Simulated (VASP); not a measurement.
Set up this calculation in VASP 6.6.1, as the native input.

| Quantity | Value |
| --- | --- |
| Task | single point |
| Functional | LDA |
| Potentials or basis | VASP PAW LDA potentials, release 64 (Mn_pv, Pt) |
| Cutoff | 520 eV |
| k mesh | 16 × 16 × 12 |
| Occupations | gaussian, width 0.2 eV |
| Spin | collinear spin, ferromagnetic start |
| Starting moments | [2.1, 0.12] μB |
| Dipole correction | no |
| Further INCAR settings | ALGO = Normal; EDIFF = 1e-07; NBANDS = 22 |

The structure of MnPt lies in POSCAR:

```
MnPt
1.0
    2.6570104251      0.0000000000      0.0000000000
    0.0000000000      2.6570104251      0.0000000000
    0.0000000000      0.0000000000      3.7039070173
Mn Pt
1 1
Direct
    0.0000000000      0.0000000000      0.0000000000
    0.5000000000      0.5000000000      0.5000000000
```

The input as run:

INCAR

```
SYSTEM = MnPt
PREC = Accurate ; ENCUT = 520
EDIFF = 1E-7 ; ISMEAR = 0
SIGMA = 0.2 ; LREAL = .False.
LASPH = .True. ; NELM = 150
ALGO = Normal ; ISIF = 2
LWAVE = .False. ; LCHARG = .True.
ISPIN = 2 ; MAGMOM = 2.1 0.12
LORBIT = 11 ; LMAXMIX = 4
LELF = .True. ; LVHAR = .True.
NBANDS = 22
```

KPOINTS

```
Automatic mesh
0
Gamma
  16 16 12
  0 0 0
```

Potentials or basis: VASP PAW LDA potentials, release 64 (Mn_pv, Pt).

The run is started by

```console
$ cat potpaw_LDA.64/Mn_pv/POTCAR potpaw_LDA.64/Pt/POTCAR > POTCAR
$ mpirun -np 1 vasp_std > vasp.out
```

Results of the run:

| Property | Result |
| --- | --- |
| Pressure | -5.1 GPa |
| Net moment | 2.05 μB per cell |
| Site moments | Mn +1.92; Pt +0.07 μB |
| Valence electrons inside the program's atomic spheres | Mn 11.75; Pt 9.57 |

Caveat: the cell stands under tension.

Wall time 7.2 min on 1 thread of AMD EPYC (Zen 3), on a shared host, peak memory 0.33 GiB.
